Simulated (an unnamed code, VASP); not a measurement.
## One calculation of SiC, two programs

The input INCAR:

```
  PREC = Accurate
  ENCUT = 520
  EDIFF = 1E-6
  ISMEAR = 0
  SIGMA = 0.05
  LREAL = F
  LASPH = T
  NELM = 100
  ALGO = Normal
  ISIF = 2
  LWAVE = F
  LCHARG = F
  GGA = CA
  NBANDS = 16
```

The input KPOINTS:

```
regular mesh
0
Gamma
  12 12 6
```

The input POSCAR:

```
SiC
1.0
    3.0838793107      0.0000000000      0.0000000000
   -1.5419396554      2.6707178252      0.0000000000
    0.0000000000      0.0000000000      4.9264971988
Si C
2 2
Direct
    0.3333333333      0.6666666667      0.0046041256
    0.6666666667      0.3333333333      0.5046041256
    0.3333333333      0.6666666667      0.3803958744
    0.6666666667      0.3333333333      0.8803958744
```

Input for the unnamed code:

```yaml
crystal:
  lattice:
    - [3.0838793107, 0.0, 0.0]
    - [-1.5419396554, 2.6707178252, 0.0]
    - [0.0, 0.0, 4.9264971988]
  atoms:
    - { symbol: Si, position: [0.3333333333, 0.6666666667, 0.0046041256] }
    - { symbol: Si, position: [0.6666666667, 0.3333333333, 0.5046041256] }
    - { symbol: C, position: [0.3333333333, 0.6666666667, 0.3803958744] }
    - { symbol: C, position: [0.6666666667, 0.3333333333, 0.8803958744] }
basis:
  ecutwfc: 520.0
kpoints:
  mp_grid: { grid: [12, 12, 6] }
hamiltonian:
  xc: lda
  pseudopotentials: { kind: paw, paw: { folder: soft_1 } }
scf:
  occupations: { method: gaussian, width: 0.05 }
output:
  forces: true
  stress: true
  eigenvalues: true
```

Alike in both runs: task single point; functional LDA; k mesh 12 × 12 × 6; occupations gaussian, width 0.05 eV; no spin polarisation.

```csv
,VASP,unnamed code
version,VASP 6.6.1,unnamed code
potentials or method,"VASP PAW LDA potentials, release 64 (Si, C), cutoff 520 eV","scalar-relativistic, plane waves, PAW"
valence electrons in the cell,16,16
```

|  | VASP | unnamed code | unnamed code less VASP |
| --- | --- | --- | --- |
| gap on the k mesh at the Fermi level (eV) | 2.20 | 2.22 | +0.016 |
| least direct gap on the mesh (eV) | 3.65 | 3.67 | +0.013 |
| pressure (GPa) | 0.5 | 0.1 | -0.39 |
| traceless stress, the component that is largest in VASP (GPa) | 10.65 | 10.59 | -0.062 |
| rms of the force components (eV/Å) | 0.184 | 0.183 | -0.0005 |

LDA's correlation is that of Perdew and Zunger in VASP and of Perdew and Wang (1992) in the unnamed code. Atom by atom the forces differ by 0.001 eV/Å (rms over components).

Run times:

|  | unnamed code | VASP |
| --- | --- | --- |
| wall time | 9.8 s | not given |
| run on | 1 thread | 1 core |
| processor | Arm Neoverse N1 | Intel Xeon 6975P-C (Granite Rapids) |
| launch command | `dft run input.yaml --threads 1 --pin off --max-ram 2048MiB --backend cpu --events-out ev --progress --plain --runs-dir out` | `mpirun -np 1 vasp_std > vasp.out` |

Each run was timed once on a host shared with other jobs, which can slow it. A time includes anything else that the run computed. The unnamed code was a development build.
